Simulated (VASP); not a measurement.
## BN: vibrations by perturbation theory with LDA

The system is BN.

```
CELL_PARAMETERS angstrom
2.47939 0.00245 -0.23838
-1.23036 2.15257 0.23839
-0.91956 -0.90652 3.44065
ATOMIC_POSITIONS crystal
B 0.99095 0.99138 0.99372
N 0.65720 0.32450 0.99308
```

| Property | Result |
| --- | --- |
| Program | VASP 6.6.1 |
| Task | vibrations by perturbation theory |
| Functional | LDA |
| Potentials or basis | VASP PAW LDA potentials, release 64 (B, N) |
| Cutoff | 520 eV |
| k mesh | 12 × 12 × 12 |
| Occupations | gaussian, width 0.01 eV |
| Spin | no spin polarisation |
| Dipole correction | no |
| Further INCAR settings | ALGO = Normal; EDIFF = 1e-08; IBRION = 8; NSW = 1 |

The electronic dielectric tensor (diagonal) is 4.77, 4.79, 2.66, the born charges (mean of the diagonal) is B +2.02; N -2.02 e and the highest phonon frequency at Γ, LO-TO splitting left out is 1380 cm⁻¹.

Phonon frequencies in cm⁻¹ (negative: imaginary):
```
              q point          frequencies
(0.000, 0.000, 0.000)  0 0 0 768 1380 1380
```

Electronic dielectric tensor:
```
 4.77  0.01 -0.21
 0.01  4.79  0.12
-0.21  0.12  2.66
```

Born effective charge tensors (e):
atom 1, B
```
 2.67  0.01 -0.19
 0.01  2.69  0.11
-0.19  0.11  0.71
```
atom 2, N
```
-2.67 -0.01  0.19
-0.01 -2.69 -0.11
 0.19 -0.11 -0.71
```

Wall time 16 min on 1 thread of Intel(R) Xeon(R) Platinum 8259CL CPU @ 2.50GHz (Skylake/Cascade Lake), with other jobs on the host, peak memory 0.55 GiB.
